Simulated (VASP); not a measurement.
Write the native input for VASP 6.6.1 that does the following.

```yaml
Task: single point
Functional: r2SCAN
Potentials_or_basis: VASP PAW PBE potentials, release 64 (Os)
Cutoff: 520 eV
k_mesh: 11 × 11 × 11
Occupations: fermi-dirac, width 0.1 eV
Spin: no spin polarisation
Dipole_correction: no
Further_INCAR_settings: ALGO = Normal; EDIFF = 1e-06; NBANDS = 15
```

The system is Os.

```
Os
1.0
     0.00000    2.83091    2.83091
     2.83091    0.00000    2.83091
     2.83091    2.83091    0.00000
Os
2
Direct
  0.12500 0.12500 0.12500
  0.87500 0.87500 0.87500
```

This isn't the form of Os at room conditions, which is hcp.

These files were run (other wordings do the same):

POSCAR

```
Os
1.0
    0.0000000000      2.8309094514      2.8309094514
    2.8309094514      0.0000000000      2.8309094514
    2.8309094514      2.8309094514      0.0000000000
Os
2
Direct
    0.1250000000      0.1250000000      0.1250000000
    0.8750000000      0.8750000000      0.8750000000
```

INCAR.step1

```
PREC = Accurate
ENCUT = 520
ISMEAR = -1
SIGMA = 0.1
LREAL = False
LASPH = True
NELM = 100
NBANDS = 15
GGA = PE
ALGO = Normal
EDIFF = 1E-4
LWAVE = True
LCHARG = False
```

INCAR.step2

```
PREC = Accurate
ENCUT = 520
EDIFF = 1E-6
ISMEAR = -1
SIGMA = 0.1
LREAL = False
LASPH = True
NELM = 100
ALGO = Normal
ISIF = 2
LWAVE = False
LCHARG = False
METAGGA = R2SCAN
LMIXTAU = True
NBANDS = 15
ISTART = 1
```

KPOINTS

```
regular mesh
0
Gamma
  11 11 11
```

Potentials or basis: VASP PAW PBE potentials, release 64 (Os).

Run with:

```sh
$ cat potpaw_PBE.64/Os/POTCAR > POTCAR
$ cp INCAR.step1 INCAR
$ mpirun -np 1 vasp_std > vasp.out
$ cp INCAR.step2 INCAR
$ mpirun -np 1 vasp_std > vasp.out
```

It gave:

The pressure is -15.0 GPa. The band gap on the k mesh is zero (bands 8 and 9 overlap by 0.94 eV).

Caveat: the cell stands under tension; the PAW data sets were made with another functional, which shifts forces and pressure a little; spin-orbit coupling is left out, which moves the levels of the heavy elements.

Run time: 82 s on 1 thread of Intel Xeon 8481C, with other jobs on the host, peak memory 0.19 GiB.
